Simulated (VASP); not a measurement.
# Si16HC16 (a cell with a defect) in VASP: notebook

The runs below take Si16HC16 (a cell with a defect) through single point, with PBE, r2SCANh.

All numbers are computed with VASP 6.6.1; they aren't measurements. Logs are shortened: lines on timing, memory, paths and dates and some standing lists are left out, and cuts for length are marked.

### Step 1. The cell of the first run

The cell holds a defect, 33 atoms: a = 7.586 Å, b = 7.586 Å, c = 7.586 Å, α = 109.47°, β = 109.47°, γ = 109.47°.

### Step 2. Single point, PBE, collinear spin

INCAR

```
SYSTEM = Si16HC16
  PREC = Accurate
  ENCUT = 520
  EDIFF = 1E-6
  ISMEAR = -1
  SIGMA = 0.01
  LREAL = Auto
  LASPH = .TRUE.
  NELM = 200
  ALGO = Normal
  ISIF = 2
  LWAVE = .FALSE.
  LCHARG = .FALSE.
  ISPIN = 2
  MAGMOM = 0 0 0 0 0 0 0.01 0 0 0 0 0.01 0 0 0 0 0.01 0.02 0.01 0.02 0.01 0.01 0.08 0.02 0.02 0.02 0.02 0.02 0 0.01 0.01 0.02 0.09
  LORBIT = 11
  NUPDOWN = 1.0
  GGA = PE
  NBANDS = 90
  GGA_COMPAT = .FALSE.
```

KPOINTS

```
Automatic mesh
0
G
  1 1 1
  0 0 0
```

POSCAR

```
Si16HC16
1.0
   -4.3797050000      4.3797050000     -4.3797050000
    4.3797050000      4.3797050000      4.3797050000
    4.3797050000     -4.3797050000     -4.3797050000
Si C H
16 16 1
Direct
   -0.0004031093     -0.0014013501      0.7464301819
   -0.0003963737      0.2478301621      0.4977657171
   -0.0004224029      0.4999997717      0.2413366882
   -0.0004103016      0.7442364269     -0.0009144452
    0.2488612818      0.0013956419      0.5005488954
    0.2516829330      0.2506978210      0.2512499130
    0.2439853826      0.4999981734     -0.0008940100
    0.2517322514      0.7521510010      0.7498816701
    0.5010017798      0.0014269226      0.2478236548
    0.4982283053      0.2478623560     -0.0008244848
    0.4981679131      0.5000079914      0.7464068927
    0.5009590829      0.7492325396      0.5005406757
    0.7474610733     -0.0014115106     -0.0008240281
    0.7552021198      0.2556254360      0.7547390749
    0.7474555935      0.5000115305      0.4977536158
    0.7503137768      0.7521435804      0.2513148717
   -0.0003996845     -0.0007008463      0.0016272785
   -0.0004139548      0.2454440425      0.7466243731
   -0.0003904373      0.5000251158      0.5011190251
   -0.0004237728      0.7552183309      0.2566621496
    0.2496669296      0.0000552549      0.7513863377
    0.2495043616      0.2499601001      0.5012894704
    0.2547453539      0.4999933785      0.2565923961
    0.2542058198      0.7546284510      0.0011819289
    0.5002044658      0.0006246996      0.5022130486
    0.4996184675      0.2501123934      0.2513774330
    0.4989438786      0.5000297965      0.0016103824
    0.4995731448      0.7500860218      0.7513450107
    0.7496369048      0.0000261433      0.2513486639
    0.7444487700      0.2448347549      0.0013891347
    0.7449349899      0.4999722584      0.7465595286
    0.7495458027      0.7499605567      0.5013101339
   -0.0003819892      0.5001187295      0.0010150227
```

Potentials or basis: VASP PAW PBE potentials, release 64 (Si, C, H).

On the command line:

```sh
> cat potpaw_PBE.64/Si/POTCAR potpaw_PBE.64/C/POTCAR potpaw_PBE.64/H/POTCAR > POTCAR
> mpirun -np 1 vasp_gam > vasp.out
```

OUTCAR:

```text
SYSTEM = Si16HC16
   PREC = Accurate
   ENCUT = 520
   EDIFF = 1E-6
   ISMEAR = -1
   LREAL = Auto
   LASPH = .TRUE.
   NELM = 200
   ISIF = 2
   ISPIN = 2
   LORBIT = 11
   NUPDOWN = 1.0
   GGA = PE

 ion  position               nearest neighbor table
   1  1.000  0.999  0.746-  18 1.87  21 1.88  32 1.88  17 1.93  16 3.07   5 3.07   2 3.08   8 3.09
                            15 3.09  10 3.09  12 3.09   7 3.11  14 3.11   6 3.13  13 3.13   4 3.14
   2  1.000  0.248  0.498-  22 1.88  29 1.88  18 1.89  19 1.90  16 3.07   5 3.07   1 3.08  11 3.09
                            13 3.09   6 3.09   9 3.09   7 3.11  14 3.11   8 3.12  15 3.12
   3  1.000  0.500  0.241-  33 1.82  30 1.90  23 1.90  20 1.90  19 1.97   4 3.01  14 3.01   7 3.01
                            10 3.11  12 3.11   5 3.11   6 3.11  16 3.11  13 3.11
   4  1.000  0.744  0.999-  33 1.86  24 1.90  31 1.90  20 1.93  17 1.93   3 3.01  14 3.03   7 3.03
                            15 3.11   8 3.11   9 3.11  11 3.11   5 3.11  16 3.11   6 3.14  13 3.14
   5  0.249  0.001  0.501-  20 1.87  22 1.88  21 1.90  25 1.90   1 3.07   2 3.07  16 3.09   8 3.09
                             6 3.09  11 3.09  10 3.09   3 3.11   4 3.11  12 3.12   9 3.13  14 3.14
   6  0.252  0.251  0.251-  23 1.87  26 1.88  22 1.90  17 1.90  11 3.07  15 3.07  12 3.09   2 3.09
                             9 3.09   5 3.09  10 3.09   7 3.11   3 3.11  13 3.12   1 3.13   4 3.14
   7  0.244  0.500  0.999-  33 1.86  18 1.90  24 1.90  23 1.93  27 1.93   3 3.01   4 3.03  14 3.03
                             2 3.11   8 3.11   1 3.11  12 3.11   9 3.11   6 3.11  16 3.14  10 3.14
   8  0.252  0.752  0.750-  28 1.88  21 1.88  24 1.89  19 1.90  10 3.07  13 3.07   9 3.08  12 3.09
                             5 3.09  11 3.09   1 3.09   4 3.11   7 3.11  15 3.12   2 3.12
   9  0.501  0.001  0.248-  24 1.87  29 1.88  26 1.88  25 1.93  10 3.07  13 3.07   8 3.08  15 3.09
                             6 3.09  16 3.09   2 3.09   4 3.11   7 3.11   5 3.13  12 3.13  14 3.14
  10  0.498  0.248  0.999-  30 1.87  21 1.88  26 1.90  27 1.91   9 3.07   8 3.07  13 3.09  15 3.09
                             6 3.09   5 3.09   1 3.09   3 3.11  14 3.11  16 3.12  11 3.13   7 3.14
  11  0.498  0.500  0.746-  31 1.87  22 1.88  28 1.88  27 1.93  12 3.07   6 3.07  15 3.08   2 3.09
                             8 3.09  13 3.09   5 3.09  14 3.11   4 3.11  16 3.13  10 3.13   7 3.14
  12  0.501  0.749  0.501-  23 1.87  32 1.88  28 1.90  25 1.90  11 3.07  15 3.07   6 3.09   8 3.09
[... 12 lines left out ...]
  20  1.000  0.755  0.257-   5 1.87  16 1.87   3 1.90   4 1.93
  21  0.250  0.000  0.751-   1 1.88  10 1.88   8 1.88   5 1.90
  22  0.250  0.250  0.501-  11 1.88   2 1.88   5 1.88   6 1.90
[... 9 lines left out ...]
  32  0.750  0.750  0.501-   1 1.88  15 1.88  12 1.88  16 1.90
  33  1.000  0.500  0.001-   3 1.82   4 1.86   7 1.86  14 1.86

  LATTYP: Found a body centered cubic cell.
 ALAT       =     8.7594100000

  Lattice vectors:

 A1 = (  -4.3797050000,   4.3797050000,  -4.3797050000)
 A2 = (   4.3797050000,   4.3797050000,   4.3797050000)
 A3 = (   4.3797050000,  -4.3797050000,  -4.3797050000)

Analysis of symmetry for initial positions (statically):
=====================================================================
 Subroutine PRICEL returns:
 Original cell was already a primitive cell.

 Routine SETGRP: Setting up the symmetry group for a
 body centered cubic supercell.

 Subroutine GETGRP returns: Found  1 space group operations
 (whereof  1 operations were pure point group operations)
 out of a pool of 48 trial point group operations.

The static configuration has the point symmetry C_1 .

Analysis of symmetry for dynamics (positions and initial velocities):
=====================================================================
 Subroutine PRICEL returns:
 Original cell was already a primitive cell.

 Routine SETGRP: Setting up the symmetry group for a
 body centered cubic supercell.

 Subroutine GETGRP returns: Found  1 space group operations
 (whereof  1 operations were pure point group operations)
 out of a pool of 48 trial point group operations.

The dynamic configuration has the point symmetry C_1 .

Analysis of structural, dynamic, and magnetic symmetry:
=====================================================================
 Subroutine PRICEL returns:
 Original cell was already a primitive cell.

 Routine SETGRP: Setting up the symmetry group for a
 body centered cubic supercell.

 Subroutine GETGRP returns: Found  1 space group operations
 (whereof  1 operations were pure point group operations)
 out of a pool of 48 trial point group operations.

The overall configuration has the point symmetry C_1 .

 Subroutine INISYM returns: Found  1 space group operations
 (whereof  1 operations are pure point group operations),
 and found     1 'primitive' translations

----------------------------------------------------------------------------------------

                                     Primitive cell

  volume of cell :     336.0428

  direct lattice vectors                    reciprocal lattice vectors
    -4.379705000  4.379705000 -4.379705000     0.000000000  0.114162940 -0.114162940
     4.379705000  4.379705000  4.379705000     0.114162940  0.114162940  0.000000000
     4.379705000 -4.379705000 -4.379705000     0.114162940  0.000000000 -0.114162940

  length of vectors
     7.585871582  7.585871582  7.585871582     0.161450778  0.161450778  0.161450778

  position of ions in fractional coordinates (direct lattice)
[... 113 lines left out ...]
   LSORBIT =      F    spin-orbit coupling
   LASPH  =      T    aspherical Exc in radial PAW
   ENCUT  =  520.0 eV  38.22 Ry    6.18 a.u.  14.10 14.10 14.10*2*pi/ulx,y,z
   NELM   =    200;   NELMIN=  2; NELMDL= -5     # of ELM steps
   EDIFF  = 0.1E-05   stopping-criterion for ELM
   LREAL  =      T    real-space projection
   EDIFFG = 0.1E-04   stopping-criterion for IOM
   NSW    =      0    number of steps for IOM
   IBRION =     -1    ionic relax: 0-MD 1-quasi-New 2-CG
   NFREE  =      0    steps in history (QN), initial steepest desc. (CG)
   ISIF   =      2    stress and relaxation
   ISYM   =      2    0-nonsym 1-usesym 2-fastsym
   POTIM  = 0.5000    time-step for ionic-motion
   TEBEG  =    0.0;   TEEND  =   0.0 temperature during run
   PSTRESS=    0.0 pullay stress
   NELECT =     129.0000    total number of electrons
   NUPDOWN=       1.0000    fix difference up-down
   EMIN   =  10.00;   EMAX   =-10.00  energy-range for DOS
   EFERMI =   0.00;   METHOD = LEGACY
   ISMEAR =    -1;   SIGMA  =   0.01  broadening in eV -4-tet -1-fermi 0-gaus
   EFERMI_NEDOS =   21; number of points for ismear=-14 and -15
   IALGO  =     38    algorithm
   IMIX   =      4    mixing-type and parameters
     AMIX     =   0.40;   BMIX     =  1.00
     AMIX_MAG =   1.60;   BMIX_MAG =  1.00
  volume/ion in A,a.u.               =      10.18        68.72
  Fermi-wavevector in a.u.,A,eV,Ry     =   1.189798  2.248392 19.260668  1.415619
  Thomas-Fermi vector in A             =   2.325897
   LORBIT       =     11    0 simple, 1 ext, 2 COOP (PROOUT), +10 PAW based schemes
   GGA     = PE    functional components
   LHFCALC =     F    Hartree Fock is set to
   AEXX    =    0.0000 exact exchange contribution
   IVDW    =     0    specifies the selected vdW correction
   LEPSILON=     F    determine dielectric tensor
   LRPA    =     F    only Hartree local field effects (RPA)
 spin polarized calculation
  energy-cutoff  :      520.00
  volume of cell :      336.04
 maximum number of plane-waves:      4475
   NGX = 29   NGY = 29   NGZ = 29

 number of electron     128.9999996 magnetization       1.0000147

 Free energy of the ion-electron system (eV)
  ---------------------------------------------------
  ext. energy  EPLUGINS =         0.00000000
  ---------------------------------------------------
  free energy    TOTEN  =      -238.78670766 eV

  energy without entropy =     -238.78668362  energy(sigma->0) =     -238.78669564

 E-fermi :   8.0781     XC(G=0): -11.3159

 val. band max:        7.9948310170   @ k =   0.0000   0.0000   0.0000
 cond. band min:       8.1687484134   @ k =   0.0000   0.0000   0.0000
 fundamental gap:      0.1739173965
 Fermi energy:         8.2516557633

 spin component 1

 k-point     1 :       0.0000    0.0000    0.0000
  band No.  band energies     occupation
      1      -7.3969      1.00000
      2      -4.7781      1.00000
      3      -4.4522      1.00000
      4      -4.4520      1.00000
      5      -4.4084      1.00000
      6      -4.4082      1.00000
[... 68 lines left out ...]
     75      13.4143      0.00000
     76      13.4148      0.00000
 Fermi energy:         8.0780845298

 spin component 2

 k-point     1 :       0.0000    0.0000    0.0000
  band No.  band energies     occupation
      1      -7.3543      1.00000
      2      -4.7349      1.00000
      3      -4.4015      1.00000
      4      -4.4013      1.00000
      5      -4.3592      1.00000
      6      -4.3591      1.00000
[... 68 lines left out ...]
     75      13.4311      0.00000
     76      13.4316      0.00000
 [bands above 76 left out]

------------------------ aborting loop because EDIFF is reached ----------------------------------------

  FORCE on cell =-STRESS in cart. coord.  units (eV):
  Direction    XX          YY          ZZ          XY          YZ          ZX
  --------------------------------------------------------------------------------------
  -------------------------------------------------------------------------------------
  Total        4.3739675      4.3445150      4.3363345      3.2560035     -3.3038237      3.2506061
  in kB       20.8541056     20.7136827     20.6746796     15.5239014    -15.7518976     15.4981678
  external PRESSURE =      20.7474893 kB  Pullay stress =       0.0000000 kB

 VOLUME and BASIS-vectors are now :
 -----------------------------------------------------------------------------
  energy-cutoff  :      520.00
  volume of cell :      336.04
      direct lattice vectors                 reciprocal lattice vectors
    -4.379705000  4.379705000 -4.379705000     0.000000000  0.114162940 -0.114162940
     4.379705000  4.379705000  4.379705000     0.114162940  0.114162940  0.000000000
     4.379705000 -4.379705000 -4.379705000     0.114162940  0.000000000 -0.114162940

 POSITION                                       TOTAL-FORCE (eV/Angst)
 -----------------------------------------------------------------------------------
      3.26477      5.48236     -3.27352         0.005570      0.003663      0.002140
     -1.11248      3.28333     -5.47261         0.001873      0.000034      0.004038
     -1.13102      5.51072     -3.24499        -0.003331      0.004412      0.001032
      3.25733      3.26174     -5.49407         0.006929      0.003205      0.004728
      1.10843     -1.09620     -3.27608         0.001554     -0.002743      0.001492
      1.09609      1.09988     -1.10472         0.005329      0.006019     -0.004826
[... 25 lines left out ...]
      2.19741      4.37180     -2.19377         0.006780     -0.009314     -0.002550
     -2.18321      6.56396     -2.19210        -0.004816      0.000705      0.000504
 -----------------------------------------------------------------------------------
    total drift:                                0.085360     -0.077925     -0.048242

  FREE ENERGIE OF THE ION-ELECTRON SYSTEM (eV)
  ---------------------------------------------------
  free  energy   TOTEN  =      -238.7867076615 eV

  energy  without entropy=     -238.7866836177  energy(sigma->0) =     -238.78669564

 total charge

# of ion       s       p       d       tot
------------------------------------------
    1        0.702   0.971   0.000   1.673
    2        0.702   0.972   0.000   1.674
    3        0.695   0.946   0.000   1.641
    4        0.696   0.946   0.000   1.642
    5        0.702   0.972   0.000   1.674
    6        0.702   0.972   0.000   1.674
[... 25 lines left out ...]
   32        0.829   1.720   0.000   2.549
   33        0.579   0.024   0.000   0.603
--------------------------------------------------
tot         25.063  42.754   0.000  67.816

 magnetization (x)

# of ion       s       p       d       tot
------------------------------------------
    1       -0.001   0.001   0.000  -0.000
    2       -0.001   0.000   0.000  -0.001
    3       -0.001   0.001   0.000  -0.000
    4       -0.001   0.001   0.000  -0.000
    5       -0.001   0.000   0.000  -0.001
    6       -0.001   0.000   0.000  -0.001
[... 25 lines left out ...]
   32        0.001   0.033   0.000   0.034
   33        0.000  -0.000   0.000   0.000
--------------------------------------------------
tot          0.007   0.560   0.000   0.566
```

Wall time 3.8 min (1 thread of Intel Xeon 8481C, shared host); peak memory 0.54 GiB.

What came out:

| Item | Value |
| --- | --- |
| Free energy | -238.7867 eV |
| Pressure | 2.1 GPa |
| Largest force | 0.015 eV/Å |
| Net moment | 1.00 μB per cell |
| Site moments | Si -0.00; C +0.04, +0.05, +0.03 (each value once); H +0.00 μB |
| Valence electrons inside the program's atomic spheres | Si 1.67, 1.64 (each value once); C 2.51, 2.54, 2.55 (each value once); H 0.60 |

Forces on the atoms (eV/Å):
```
Si   0.006  0.004  0.002
Si   0.002  0.000  0.004
Si  -0.003  0.004  0.001
Si   0.007  0.003  0.005
Si   0.002 -0.003  0.001
Si   0.005  0.006 -0.005
Si   0.005 -0.001  0.005
Si   0.003  0.003 -0.001
Si  -0.004 -0.004  0.003
Si  -0.001  0.005 -0.002
Si  -0.003  0.004 -0.003
Si  -0.004 -0.001 -0.001
Si   0.001  0.006  0.002
Si  -0.004  0.003  0.003
Si   0.002 -0.001 -0.001
Si  -0.003  0.005 -0.002
C   -0.005  0.005  0.008
C    0.007  0.002  0.002
C    0.005 -0.009 -0.002
C   -0.014  0.005  0.001
C    0.001 -0.009 -0.003
C    0.005 -0.007 -0.004
C   -0.004  0.004  0.013
C   -0.006 -0.012  0.000
C   -0.004  0.004  0.001
C    0.005 -0.007 -0.003
C   -0.011  0.008  0.000
C    0.006 -0.009 -0.003
C    0.009 -0.007 -0.006
C   -0.002  0.003 -0.001
C   -0.004  0.004 -0.013
C    0.007 -0.009 -0.003
H   -0.005  0.001  0.001
```

Stress tensor (GPa, compression positive):
```
 2.09  1.55  1.55
 1.55  2.07 -1.58
 1.55 -1.58  2.07
```

Caveat: the k points lie up to 1.01 Å⁻¹ apart, too coarse for converged energies, forces and pressures; the total moment is fixed, so each spin has its own Fermi level and the state may be an excited one.

### Step 3. Single point, r2SCANh

POSCAR

```
Si16HC16
1.0
   -4.3797050000      4.3797050000     -4.3797050000
    4.3797050000      4.3797050000      4.3797050000
    4.3797050000     -4.3797050000     -4.3797050000
Si C H
16 16 1
Direct
   -0.0001881100     -0.0017131300      0.7480019500
   -0.0001973500      0.2473900400      0.4987976900
   -0.0001832900      0.4995927300      0.2443847400
   -0.0001880100      0.7437976400      0.0001846600
    0.2489255900      0.0009302400      0.5014733800
    0.2519949200      0.2504342800      0.2523399400
    0.2439534700      0.4995958900      0.0001801500
    0.2520145900      0.7517959300      0.7510296200
    0.5011482200      0.0009194200      0.2493222000
    0.4984604300      0.2474138600      0.0001688100
    0.4985048400      0.4996118600      0.7480024000
    0.5011431600      0.7487300600      0.5014881200
    0.7476274900     -0.0017431900      0.0001594100
    0.7555716400      0.2553620400      0.7559305000
    0.7476227600      0.4995905800      0.4988264200
    0.7506293200      0.7517375600      0.2523233500
   -0.0002213100     -0.0010458500      0.0001553700
   -0.0001960400      0.2447435200      0.7452709600
   -0.0002346200      0.4995878700      0.4994428700
   -0.0001828700      0.7544982600      0.2550119600
    0.2498107400     -0.0003806300      0.7501753300
    0.2498247400      0.2496340900      0.5002092300
    0.2547014300      0.4995660900      0.2550410200
    0.2546850300      0.7544499100      0.0001342300
    0.5004284700      0.0002279000      0.5007930000
    0.4997802200      0.2495531000      0.2501783300
    0.4992412400      0.4996147900      0.0002097900
    0.4997879300      0.7495667900      0.7501470400
    0.7497722800     -0.0004209700      0.2501795600
    0.7449514600      0.2447249600      0.0001715900
    0.7449781600      0.4995876000      0.7453047900
    0.7497954600      0.7496069300      0.5001657300
   -0.0001143400      0.4996442400      0.0002432600
```

INCAR.step1

```
SYSTEM = Si16HC16
PREC = Accurate
ENCUT = 580
EDIFF = 1E-5
ISMEAR = -1
SIGMA = 0.01
LREAL = Auto
LASPH = .True.
NELM = 120
ALGO = Normal
ISIF = 2
LWAVE = .True.
NBANDS = 86
GGA = PE
NELECT = 130.0
GGA_COMPAT = .False.
```

INCAR.step2

```
SYSTEM = Si16HC16
PREC = Accurate
ENCUT = 580
EDIFF = 1E-6
ISMEAR = -1
SIGMA = 0.01
LREAL = Auto
LASPH = .True.
NELM = 120
ALGO = Normal
ISIF = 2
LWAVE = .False.
LCHARG = .True.
METAGGA = R2SCAN
LHFCALC = .True.
AEXX = 0.1
LMIXTAU = .True.
PRECFOCK = Fast
LELF = .True.
LVHAR = .True.
NBANDS = 86
ISTART = 1
NELECT = 130.0
GGA_COMPAT = .False.
```

KPOINTS

```
regular mesh
0
Gamma
  1 1 1
  0 0 0
```

Potentials or basis: VASP PAW PBE potentials, release 64 (Si, C, H).

On the command line:

```sh
> cat potpaw_PBE.64/Si/POTCAR potpaw_PBE.64/C/POTCAR potpaw_PBE.64/H/POTCAR > POTCAR
> cp INCAR.step1 INCAR
> mpirun -np 1 vasp_gam > vasp.out
> cp INCAR.step2 INCAR
> mpirun -np 1 vasp_gam > vasp.out
```

Run time: 9 min. Hardware: 1 thread of Intel Xeon (Emerald Rapids), shared host; peak memory 0.6 GiB.

The run converged. Its results:

```
Free energy   : -314.8607 eV
Largest force : 0.178 eV/Å
```

Forces in eV/Å, atoms in the order of the input:
```
Si   0.033  0.012  0.014
Si   0.038 -0.012 -0.011
Si  -0.102  0.102  0.103
Si  -0.103 -0.092 -0.095
Si  -0.032 -0.011  0.009
Si   0.015  0.009  0.032
Si   0.091 -0.091  0.096
Si   0.009 -0.037 -0.005
Si  -0.012 -0.039  0.014
Si  -0.015  0.033 -0.018
Si  -0.013  0.010 -0.038
Si  -0.011 -0.013  0.034
Si   0.017  0.029  0.015
Si   0.099  0.101 -0.102
Si   0.014 -0.012 -0.032
Si  -0.030  0.017 -0.014
C    0.023  0.026  0.020
C   -0.070 -0.004 -0.003
C    0.028 -0.024 -0.033
C    0.072 -0.006 -0.005
C   -0.002 -0.002  0.000
C   -0.006  0.001  0.003
C    0.004  0.000 -0.067
C    0.006  0.070 -0.002
C   -0.025 -0.026  0.024
C   -0.001  0.006  0.003
C   -0.023  0.018 -0.015
C    0.002  0.004 -0.001
C   -0.007  0.006 -0.001
C    0.000 -0.072  0.003
C    0.003 -0.002  0.075
C   -0.002  0.001 -0.004
H   -0.001 -0.001  0.002
```

Levels at points of the mesh, in eV from the Fermi level:
```tsv
k point	band 62	band 63	band 64	band 65	band 66	band 67	band 68	band 69
(0.00, 0.00, 0.00)	-1.13	-0.31	-0.31	-0.31	2.10	2.10	4.08	5.07
```

Caveat: the k points lie up to 1.01 Å⁻¹ apart, too coarse for converged energies, forces and pressures; the cell carries a net charge on a neutralising background, which shifts energy and pressure; the cell is charged against a uniform background, so pressure and absolute levels hang on convention; the PAW data sets were made with another functional, which shifts forces and pressure a little.

(Continued in part 2 of 2.)
